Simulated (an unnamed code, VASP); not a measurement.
# Co in VASP and in the unnamed code

Contents of INCAR:

```
SYSTEM = Co
PREC = Accurate ; ENCUT = 690
EDIFF = 1E-6 ; ISMEAR = -1
SIGMA = 0.05 ; LREAL = .FALSE.
LASPH = .TRUE. ; NELM = 200
ALGO = Normal ; ISIF = 2
LWAVE = .FALSE. ; LCHARG = .FALSE.
ISPIN = 2 ; MAGMOM = 4 4
LORBIT = 11 ; NUPDOWN = 8.0
LMAXMIX = 4 ; GGA = PE
NBANDS = 28 ; GGA_COMPAT = .FALSE.
```

File KPOINTS:

```
regular mesh
0
G
  10 10 6
  0 0 0
```

POSCAR

```
Co
1.0
    2.4873648738      0.0000000000      0.0000000000
   -1.2436824369      2.1541211692      0.0000000000
    0.0000000000      0.0000000000      4.0632895034
Co
2
Direct
    0.3333333333      0.6666666667      0.7401390000
    0.6666666667      0.3333333333      0.2598610000
```

The input input.yaml:

```yaml
crystal:
  lattice:
    - [2.4873648738, 0.0, 0.0]
    - [-1.2436824369, 2.1541211692, 0.0]
    - [0.0, 0.0, 4.0632895034]
  atoms:
    - { symbol: Co, position: [0.3333333333, 0.6666666667, 0.740139], spin: 4.0 }
    - { symbol: Co, position: [0.6666666667, 0.3333333333, 0.259861], spin: 4.0 }
hamiltonian:
  xc: pbe
  pseudopotentials: { kind: paw }
magnetization:
  spin_polarized: true
  initial_magnetization: 8.0
  spin_locking: { lock_magnetization: hard }
kpoints:
  mp_grid: { grid: [10, 10, 6] }
scf:
  occupations: { method: fermi_dirac, width: 0.05 }
  lower_state_search: "off"
output:
  forces: true
  stress: true
  eigenvalues: true
```

Alike in both runs: task single point; functional PBE; k mesh 10 × 10 × 6; occupations fermi-dirac, width 0.05 eV; collinear spin; fixed moment 8 μB.

```csv
,VASP,unnamed code
version,VASP 6.6.1,unnamed code
potentials or method,"VASP PAW PBE potentials, release 64 (Co_sv)",unnamed-code PAW
plane-wave cutoff (eV),690,420
valence electrons in the cell,34,34
```

```tsv
	VASP	unnamed code	unnamed code less VASP
rms of the force components (eV/Å)	0.718	0.720	+0.0017
net moment per atom (μB)	4.00	4.00	0.000
size of the moment on the site where the two differ most (μB)	3.32	3.47	+0.154
```

Site moments also hang on the region over which each program counts them. Atom by atom the forces differ by 0.002 eV/Å (rms over components). With one functional, cell and mesh, what is left measures potentials, basis and numerics.

How long it took:

|  | VASP | unnamed code |
| --- | --- | --- |
| wall time | not given | 3 s |
| run on | 1 core | 2 threads |
| processor | Intel Xeon Platinum 8259CL (Skylake/Cascade Lake) | Arm Neoverse V1 |
| launch command | `mpirun -np 1 vasp_std > vasp.out` | `dft run input.yaml --threads 2 --pin off --max-ram 5632MiB --backend cpu --events-out ev --progress --plain --runs-dir out` |

Each time is that of a single run on a shared host, so it is rough. A time includes anything else that the run computed. The unnamed code was a development build.
